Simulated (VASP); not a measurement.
# ZnO (P6_3mc) in VASP: notebook

Aim: see how the results for ZnO move with the level of theory and the settings. Levels: LDA, r2SCAN. Tasks: single point.

Program: VASP 6.6.1. These are calculated values, not measurements. Logs are shortened: lines on timing, memory, paths and dates and some standing lists are left out, and cuts for length are marked.

## Step 1: The cell of the first run

It takes space group P6_3mc (No. 186, hexagonal). Conventional cell: a = 3.235 Å, b = 3.235 Å, c = 5.211 Å, α = 90.00°, β = 90.00°, γ = 120.00°. Zn (site symmetry 3m) has 4 O at 1.97 to 1.98 Å within 2.6 Å. O (site symmetry 3m) has 4 Zn at 1.97 to 1.98 Å within 2.6 Å.

## Step 2: Single point, LDA

File INCAR:

```
ALGO = Normal
EDIFF = 1E-6
ENCUT = 600
GGA_COMPAT = False
ISIF = 2
ISMEAR = 0
LASPH = True
LCHARG = False
LREAL = False
LWAVE = False
NBANDS = 26
NELM = 120
PREC = Accurate
SIGMA = 0.01
```

File KPOINTS:

```
k-points
0
Gamma
  6 6 4
```

File POSCAR:

```
ZnO
1.0
    3.2353408598      0.0000000000      0.0000000000
   -1.6176704299      2.8018873745      0.0000000000
    0.0000000000      0.0000000000      5.2109518167
Zn O
2 2
Direct
    0.3333333333      0.6666666667     -0.0023477537
    0.6666666667      0.3333333333      0.4976522463
    0.3333333333      0.6666666667      0.3773477537
    0.6666666667      0.3333333333      0.8773477537
```

Potentials or basis: VASP PAW LDA potentials, release 64 (Zn, O).

Launch:

```sh
$ cat potpaw_LDA.64/Zn/POTCAR potpaw_LDA.64/O/POTCAR > POTCAR
$ mpirun -np 1 vasp_std > vasp.out
```

OUTCAR:

```text
EDIFF = 1E-6
   ENCUT = 600
   ISIF = 2
   ISMEAR = 0
   LASPH = True
   LREAL = False
   NELM = 120
   PREC = Accurate

 ion  position               nearest neighbor table
   1  0.333  0.667  0.998-   4 1.97   4 1.97   4 1.97   3 1.98
   2  0.667  0.333  0.498-   3 1.97   3 1.97   3 1.97   4 1.98
   3  0.333  0.667  0.377-   2 1.97   2 1.97   2 1.97   1 1.98
   4  0.667  0.333  0.877-   1 1.97   1 1.97   1 1.97   2 1.98

  LATTYP: Found a hexagonal cell.
 ALAT       =     3.2353408598
 C/A-ratio  =     1.6106345645

  Lattice vectors:

 A1 = (   3.2353408598,   0.0000000000,   0.0000000000)
 A2 = (  -1.6176704299,   2.8018873745,   0.0000000000)
 A3 = (   0.0000000000,   0.0000000000,   5.2109518167)

Analysis of symmetry for initial positions (statically):
=====================================================================
 Subroutine PRICEL returns:
 Original cell was already a primitive cell.

 Routine SETGRP: Setting up the symmetry group for a
 hexagonal supercell.

 Subroutine GETGRP returns: Found 12 space group operations
 (whereof  6 operations were pure point group operations)
 out of a pool of 24 trial point group operations.

The static configuration has the point symmetry C_3v.
 The point group associated with its full space group is C_6v.

Analysis of symmetry for dynamics (positions and initial velocities):
=====================================================================
 Subroutine PRICEL returns:
 Original cell was already a primitive cell.

 Routine SETGRP: Setting up the symmetry group for a
 hexagonal supercell.

 Subroutine GETGRP returns: Found 12 space group operations
 (whereof  6 operations were pure point group operations)
 out of a pool of 24 trial point group operations.

The dynamic configuration has the point symmetry C_3v.
 The point group associated with its full space group is C_6v.

 Subroutine INISYM returns: Found 12 space group operations
 (whereof  6 operations are pure point group operations),
 and found     1 'primitive' translations

----------------------------------------------------------------------------------------

                                     Primitive cell

  volume of cell :      47.2376

  direct lattice vectors                    reciprocal lattice vectors
     3.235340860  0.000000000  0.000000000     0.309086444  0.178451141  0.000000000
    -1.617670430  2.801887375  0.000000000     0.000000000  0.356902283  0.000000000
     0.000000000  0.000000000  5.210951817     0.000000000  0.000000000  0.191903521

  length of vectors
     3.235340860  3.235340860  5.210951817     0.356902283  0.356902283  0.191903521

  position of ions in fractional coordinates (direct lattice)
     0.333333333  0.666666667  0.997652246
     0.666666667  0.333333333  0.497652246
     0.333333333  0.666666667  0.377347754
     0.666666667  0.333333333  0.877347754

  ion indices of the primitive-cell ions
   primitive index   ion index
                 1           1
                 2           2
                 3           3
                 4           4

----------------------------------------------------------------------------------------

 KPOINTS: k-points

Automatic generation of k-mesh.
 Grid dimensions read from file:
 generate k-points for:    6    6    4

 Generating k-lattice:

  Cartesian coordinates                     Fractional coordinates (reciprocal lattice)
     0.051514407  0.029741857  0.000000000     0.166666667  0.000000000  0.000000000
     0.000000000  0.059483714  0.000000000     0.000000000  0.166666667  0.000000000
     0.000000000  0.000000000  0.047975880     0.000000000  0.000000000  0.250000000

  Length of vectors
     0.059483714  0.059483714  0.047975880

  Shift w.r.t. Gamma in fractional coordinates (k-lattice)
     0.000000000  0.000000000  0.000000000

 Subroutine IBZKPT returns following result:
 ===========================================

 Found     21 irreducible k-points:

 Following reciprocal coordinates:
            Coordinates               Weight
  0.000000  0.000000  0.000000      1.000000
  0.166667  0.000000  0.000000      6.000000
  0.333333  0.000000  0.000000      6.000000
  0.500000  0.000000  0.000000      3.000000
  0.166667  0.166667  0.000000      6.000000
  0.333333  0.166667  0.000000     12.000000
[... 13 lines left out ...]
  0.333333  0.166667  0.500000     12.000000
  0.333333  0.333333  0.500000      2.000000
   k-points           NKPTS =     21   k-points in BZ     NKDIM =     21   number of bands    NBANDS=     26
   number of dos      NEDOS =    301   number of ions     NIONS =      4
   total plane-waves  NPLWV =  32928
   dimension x,y,z NGX =    28 NGY =   28 NGZ =   42
   dimension x,y,z NGXF=    56 NGYF=   56 NGZF=   84
   ions per type =               2   2
   NGX,Y,Z   is equivalent  to a cutoff of  14.39, 14.39, 13.40 a.u.
   NGXF,Y,Z  is equivalent  to a cutoff of  28.78, 28.78, 26.80 a.u.
 SYSTEM =  unknown system
   PREC   = accura    normal or accurate (medium, high low for compatibility)
   ISTART =      0    job   : 0-new  1-cont  2-samecut
   ICHARG =      2    charge: 1-file 2-atom 10-const
   ISPIN  =      1    spin polarized calculation?
   LNONCOLLINEAR =      F non collinear calculations
   LSORBIT =      F    spin-orbit coupling
   LASPH  =      T    aspherical Exc in radial PAW
   ENCUT  =  600.0 eV  44.10 Ry    6.64 a.u.   6.46  6.46 10.41*2*pi/ulx,y,z
   NELM   =    120;   NELMIN=  2; NELMDL= -5     # of ELM steps
   EDIFF  = 0.1E-05   stopping-criterion for ELM
   LREAL  =      F    real-space projection
   EDIFFG = 0.1E-04   stopping-criterion for IOM
   NSW    =      0    number of steps for IOM
   IBRION =     -1    ionic relax: 0-MD 1-quasi-New 2-CG
   NFREE  =      0    steps in history (QN), initial steepest desc. (CG)
   ISIF   =      2    stress and relaxation
   ISYM   =      2    0-nonsym 1-usesym 2-fastsym
   POTIM  = 0.5000    time-step for ionic-motion
   TEBEG  =    0.0;   TEEND  =   0.0 temperature during run
   PSTRESS=    0.0 pullay stress
   NELECT =      36.0000    total number of electrons
   NUPDOWN=      -1.0000    fix difference up-down
   EMIN   =  10.00;   EMAX   =-10.00  energy-range for DOS
   EFERMI =   0.00;   METHOD = LEGACY
   ISMEAR =     0;   SIGMA  =   0.01  broadening in eV -4-tet -1-fermi 0-gaus
   EFERMI_NEDOS =   21; number of points for ismear=-14 and -15
   IALGO  =     38    algorithm
   IMIX   =      4    mixing-type and parameters
     AMIX     =   0.40;   BMIX     =  1.00
     AMIX_MAG =   1.60;   BMIX_MAG =  1.00
  volume/ion in A,a.u.               =      11.81        79.69
  Fermi-wavevector in a.u.,A,eV,Ry     =   1.495362  2.825825 30.424099  2.236108
  Thomas-Fermi vector in A             =   2.607517
   LORBIT       =      0    0 simple, 1 ext, 2 COOP (PROOUT), +10 PAW based schemes
   GGA     = CA    functional components
   LHFCALC =     F    Hartree Fock is set to
   AEXX    =    0.0000 exact exchange contribution
   IVDW    =     0    specifies the selected vdW correction
   LEPSILON=     F    determine dielectric tensor
   LRPA    =     F    only Hartree local field effects (RPA)
 non-spin polarized calculation
 Gauss-broadening in eV      SIGMA  =   0.01
  energy-cutoff  :      600.00
  volume of cell :       47.24
 maximum number of plane-waves:      1592
 NGX is ok and might be reduce to    28

 number of electron      36.0000003 magnetization

 Free energy of the ion-electron system (eV)
  ---------------------------------------------------
  ext. energy  EPLUGINS =         0.00000000
  ---------------------------------------------------
  free energy    TOTEN  =       -21.13719980 eV

  energy without entropy =      -21.13719980  energy(sigma->0) =      -21.13719980

 E-fermi :   1.0307     XC(G=0): -11.5034

 val. band max:        0.9527802616   @ k =   0.0000   0.0000   0.0000
 cond. band min:       1.6996686430   @ k =   0.0000   0.0000   0.0000
 fundamental gap:      0.7468883814
 Fermi energy:         1.0306668527

 k-point     1 :       0.0000    0.0000    0.0000
  band No.  band energies     occupation
      1     -16.9156      2.00000
      2     -16.1359      2.00000
      3      -4.8635      2.00000
      4      -4.8635      2.00000
      5      -4.8173      2.00000
      6      -4.8116      2.00000
[... 18 lines left out ...]
     25      14.9552      0.00000
     26      14.9552      0.00000

 k-point     2 :       0.1667    0.0000    0.0000
  band No.  band energies     occupation
      1     -16.7581      2.00000
      2     -16.0680      2.00000
      3      -5.0216      2.00000
      4      -4.7802      2.00000
      5      -4.7541      2.00000
      6      -4.6858      2.00000
[... 18 lines left out ...]
     25      14.8517      0.00000
     26      15.1525      0.00000

 k-point     3 :       0.3333    0.0000    0.0000
  band No.  band energies     occupation
      1     -16.4022      2.00000
      2     -15.9543      2.00000
      3      -5.1855      2.00000
      4      -4.8222      2.00000
      5      -4.6463      2.00000
      6      -4.4466      2.00000
[... 18 lines left out ...]
     25      14.2194      0.00000
     26      14.9109      0.00000

 k-point     4 :       0.5000    0.0000    0.0000
  band No.  band energies     occupation
      1     -16.1752      2.00000
      2     -15.9363      2.00000
      3      -5.1052      2.00000
      4      -4.9201      2.00000
      5      -4.6033      2.00000
      6      -4.2210      2.00000
[... 18 lines left out ...]
     25      14.0113      0.00000
     26      15.0599      0.00000
[... 409 lines left out ...]
      1     -16.2371      2.00000
      2     -16.2371      2.00000
      3      -5.2144      2.00000
      4      -5.2144      2.00000
      5      -4.6408      2.00000
      6      -4.6408      2.00000
[... 18 lines left out ...]
     25      14.2626      0.00000
     26      14.2626      0.00000

 k-point    20 :       0.3333    0.1667    0.5000
  band No.  band energies     occupation
      1     -16.0480      2.00000
      2     -16.0480      2.00000
      3      -5.1537      2.00000
      4      -5.1537      2.00000
      5      -4.5111      2.00000
      6      -4.5111      2.00000
[... 18 lines left out ...]
     25      15.0107      0.00000
     26      15.0107      0.00000

 k-point    21 :       0.3333    0.3333    0.5000
  band No.  band energies     occupation
      1     -15.9859      2.00000
      2     -15.9859      2.00000
      3      -4.8974      2.00000
      4      -4.8974      2.00000
      5      -4.6598      2.00000
      6      -4.6598      2.00000
[... 18 lines left out ...]
     25      16.4677      0.00000
     26      16.4677      0.00000

------------------------ aborting loop because EDIFF is reached ----------------------------------------

  FORCE on cell =-STRESS in cart. coord.  units (eV):
  Direction    XX          YY          ZZ          XY          YZ          ZX
  --------------------------------------------------------------------------------------
  -------------------------------------------------------------------------------------
  Total       -1.5788419     -1.5788419     -1.4937615      0.0000000      0.0000000      0.0000000
  in kB      -53.5502423    -53.5502423    -50.6645368      0.0000000      0.0000000      0.0000000
  external PRESSURE =     -52.5883404 kB  Pullay stress =       0.0000000 kB

 VOLUME and BASIS-vectors are now :
 -----------------------------------------------------------------------------
  energy-cutoff  :      600.00
  volume of cell :       47.24
      direct lattice vectors                 reciprocal lattice vectors
     3.235340860  0.000000000  0.000000000     0.309086444  0.178451141  0.000000000
    -1.617670430  2.801887375  0.000000000     0.000000000  0.356902283  0.000000000
     0.000000000  0.000000000  5.210951817     0.000000000  0.000000000  0.191903521

 POSITION                                       TOTAL-FORCE (eV/Angst)
 -----------------------------------------------------------------------------------
     -0.00000      1.86792      5.19872        -0.000000     -0.000000      0.010087
      1.61767      0.93396      2.59324         0.000000      0.000000      0.010087
     -0.00000      1.86792      1.96634         0.000000     -0.000000     -0.010087
      1.61767      0.93396      4.57182        -0.000000      0.000000     -0.010087
 -----------------------------------------------------------------------------------
    total drift:                               -0.000000      0.000000      0.001240

  FREE ENERGIE OF THE ION-ELECTRON SYSTEM (eV)
  ---------------------------------------------------
  free  energy   TOTEN  =       -21.1371998045 eV

  energy  without entropy=      -21.1371998045  energy(sigma->0) =      -21.13719980
```

Run time: 63 s. Hardware: 1 thread of Intel Xeon (Emerald Rapids), shared host; peak memory 0.16 GiB.

Results:

* Free energy: -21.1372 eV
* Pressure: -5.3 GPa
* Largest force: 0.010 eV/Å
* Band gap on the k mesh: 0.75 eV

Forces on the atoms (eV/Å):
```
Zn   0.000  0.000  0.010
Zn   0.000  0.000  0.010
O    0.000  0.000 -0.010
O    0.000  0.000 -0.010
```

Caveat: the cell stands under tension; semilocal functionals underestimate gaps, and a narrow one can read as zero.

## Step 3: Single point, r2SCAN

POSCAR is that of step 2.

File INCAR.step1:

```
ALGO = Normal ; EDIFF = 1E-5
ENCUT = 660 ; GGA = PE
GGA_COMPAT = F ; ISMEAR = 0
LASPH = T ; LCHARG = F
LREAL = F ; LWAVE = T
NBANDS = 26 ; NELM = 120
PREC = Accurate ; SIGMA = 0.01
```

File INCAR.step2:

```
ALGO = Normal ; EDIFF = 1E-6
ENCUT = 660 ; GGA_COMPAT = F
ISIF = 2 ; ISMEAR = 0
ISTART = 1 ; LASPH = T
LCHARG = F ; LMIXTAU = T
LREAL = F ; LWAVE = F
METAGGA = R2SCAN ; NBANDS = 26
NELM = 120 ; PREC = Accurate
SIGMA = 0.01
```

File KPOINTS:

```
k-points
0
Gamma
  3 3 3
```

Potentials or basis: VASP PAW PBE potentials, release 64 (Zn, O).

Launch:

```sh
$ cat potpaw_PBE.64/Zn/POTCAR potpaw_PBE.64/O/POTCAR > POTCAR
$ cp INCAR.step1 INCAR
$ mpirun -np 1 vasp_std > vasp.out
$ cp INCAR.step2 INCAR
$ mpirun -np 1 vasp_std > vasp.out
```

It took 63 s on 1 thread of Intel Xeon 8481C, shared host; peak memory 0.2 GiB.

The run converged. Its results:

| Quantity | Value |
| --- | --- |
| Free energy | -36.2256 eV |
| Pressure | 1.0 GPa |
| Largest force | 0.019 eV/Å |
| Band gap on the k mesh | 1.21 eV |

Forces in eV/Å, atoms in the order of the input:
```
Zn   0.000  0.000  0.019
Zn   0.000  0.000  0.019
O    0.000  0.000 -0.019
O    0.000  0.000 -0.019
```

Stress tensor (GPa, compression positive):
```
1.33 0.00 0.00
0.00 1.33 0.00
0.00 0.00 0.24
```

Levels at points of the mesh, in eV from the valence-band top:
```
           k point  band 16  band 17  band 18  band 19  band 20  band 21
(0.00, 0.00, 0.00)    -0.10     0.00     0.00     1.21     5.85     8.82
```

Caveat: the k points lie up to 0.75 Å⁻¹ apart; the PAW data sets were made with another functional, which shifts forces and pressure a little.
